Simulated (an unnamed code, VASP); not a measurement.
## MnPb3 in VASP and in the unnamed code

```
Pb Mn
1.0
     4.53390    0.00000    0.00000
     0.00000    4.53390    0.00000
     0.00000    0.00000    4.53390
Pb Mn
3 1
Direct
  0.00000 0.50000 0.50000
  0.50000 0.00000 0.50000
  0.50000 0.50000 0.00000
  0.00000 0.00000 0.00000
```

Alike in both runs: task single point; functional PBE; k mesh 4 × 4 × 4; occupations gaussian, width 0.1 eV; collinear spin.

|  | VASP | unnamed code |
| --- | --- | --- |
| version | VASP 6.6.1 | unnamed code |
| potentials or method | VASP PAW PBE potentials, release 64 (Pb_d, Mn_pv) | scalar-relativistic, plane waves, PAW |
| plane-wave cutoff (eV) | 520 | 420 |
| valence electrons in the cell | 55 | 57 |

VASP gave:

| Quantity | Value |
| --- | --- |
| gap on the k mesh at the Fermi level (eV) | none |
| pressure (GPa) | 11.5 |
| net moment per atom (μB) | 1.04 |
| size of the moment on the site where the two differ most (μB) | 3.94 |

Estimate the unnamed code's values.

gap on the k mesh at the Fermi level (eV): none; pressure (GPa): 11.6; net moment per atom (μB): 1.05; size of the moment on the site where the two differ most (μB): 4.12.

Site moments also hang on the region over which each program counts them. A gap of «none» marks a metal or a gap that the smearing closes. VASP's potentials hold 55 valence electrons a cell and the unnamed code's 57, so a difference there can come from the potentials and not from the codes.

Spin-orbit coupling is off throughout.

Cost of the runs:

- unnamed code: 7.1 s of wall time on 1 thread of an Arm Neoverse V1, started by `dft run input.yaml --threads 1 --pin off --max-ram 2560MiB --backend cpu --events-out ev --progress --plain --runs-dir out`.

Each time is that of a single run on a host shared with other jobs, which can slow it. A run may also have computed things that aren't shown. The unnamed code was a development build. These times show the scale of the cost.
